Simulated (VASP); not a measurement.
**Li: single point with LDA**

Li:

```
CELL_PARAMETERS angstrom
2.99467 0.00000 0.00000
-1.49733 2.59346 0.00000
0.00000 0.00000 4.88349
ATOMIC_POSITIONS crystal
Li 0.33333 0.66667 0.25000
Li 0.66667 0.33333 0.75000
```

This isn't the form of Li at room conditions, which is bcc.

| Quantity | Value |
| --- | --- |
| Program | VASP 6.6.1 |
| Task | single point |
| Functional | LDA |
| Potentials or basis | VASP PAW LDA potentials, release 64 (Li_sv) |
| Cutoff | 750 eV |
| k mesh | 14 × 14 × 8 |
| Occupations | fermi-dirac, width 0.05 eV |
| Spin | no spin polarisation |
| Dipole correction | no |
| Further INCAR settings | ALGO = Normal; EDIFF = 1e-06; NBANDS = 10 |

```json
{
  "Pressure": "-0.1 GPa",
  "Band gap on the k mesh": "zero (bands 3 and 4 overlap by 4.40 eV)"
}
```

Levels at points of the mesh, in eV from the Fermi level:
| k point | band 1 | band 2 | band 3 | band 4 | band 5 | band 6 | band 7 |
| --- | --- | --- | --- | --- | --- | --- | --- |
| (0.00, 0.00, 0.00) | -45.49 | -45.46 | -3.57 | -0.03 | 3.21 | 12.84 | 12.84 |
| (0.50, 0.00, 0.00) | -45.46 | -45.46 | -0.09 | 1.14 | 4.85 | 6.10 | 6.58 |
| (0.00, 0.00, 0.50) | -45.48 | -45.48 | -2.44 | -2.44 | 8.36 | 8.36 | 13.79 |
| (0.50, 0.00, 0.50) | -45.46 | -45.46 | 0.69 | 0.69 | 3.76 | 3.76 | 10.14 |

Run time: 34 s on 1 thread of Intel Xeon 8481C, on a shared host, peak memory 0.18 GiB.
